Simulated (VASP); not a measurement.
Write the native input for VASP 6.6.1 that does the following.

| Item | Value |
| --- | --- |
| Task | single point |
| Functional | PBEsol |
| Potentials or basis | VASP PAW PBE potentials, release 64 (Re) |
| Cutoff | 520 eV |
| k mesh | 20 × 20 × 20 |
| Occupations | gaussian, width 0.15 eV |
| Spin | no spin polarisation |
| Dipole correction | no |
| Further INCAR settings | ALGO = Fast; EDIFF = 1e-06; NBANDS = 10 |

The structure of Re lies in POSCAR:

```
Re
1.0
    0.0123437500      1.9750000000      1.9750000000
    1.9750000000      0.0123437500      1.9750000000
    1.9873437500      1.9873437500      0.0000000000
Re
1
Direct
    0.0000000000      0.0000000000      0.0000000000
```

This isn't the form of Re at room conditions, which is hcp.

This cell differs from its parent crystal: strain +0.0125 x Voigt [0, 0, 0, 0, 0, 1].

The input as run:

INCAR

```
PREC = Accurate ; ENCUT = 520
EDIFF = 1E-6 ; ISMEAR = 0
SIGMA = 0.15 ; LREAL = False
LASPH = True ; NELM = 60
ALGO = Fast ; ISIF = 2
LWAVE = False ; LCHARG = False
GGA = PS ; NBANDS = 10
```

KPOINTS

```
Automatic mesh
0
Gamma
  20 20 20
```

Potentials or basis: VASP PAW PBE potentials, release 64 (Re).

Launch:

```console
$ cat potpaw_PBE.64/Re/POTCAR > POTCAR
$ mpirun -np 1 vasp_std > vasp.out
```

Results of the run:

```yaml
Pressure: -19.0 GPa
Band_gap_on_the_k_mesh: zero (an odd number of electrons rules out a gap without spin polarisation)
```

Caveat: the cell differs from its parent crystal (strain +0.0125 x Voigt [0, 0, 0, 0, 0, 1]); the cell stands under tension; the PAW data sets were made with another functional, which shifts forces and pressure a little; spin-orbit coupling is left out, which moves the levels of the heavy elements.

Run time: 72 s on 1 thread of Intel(R) Xeon(R) 6975P-C (Granite Rapids), on a shared host, peak memory 0.3 GiB.
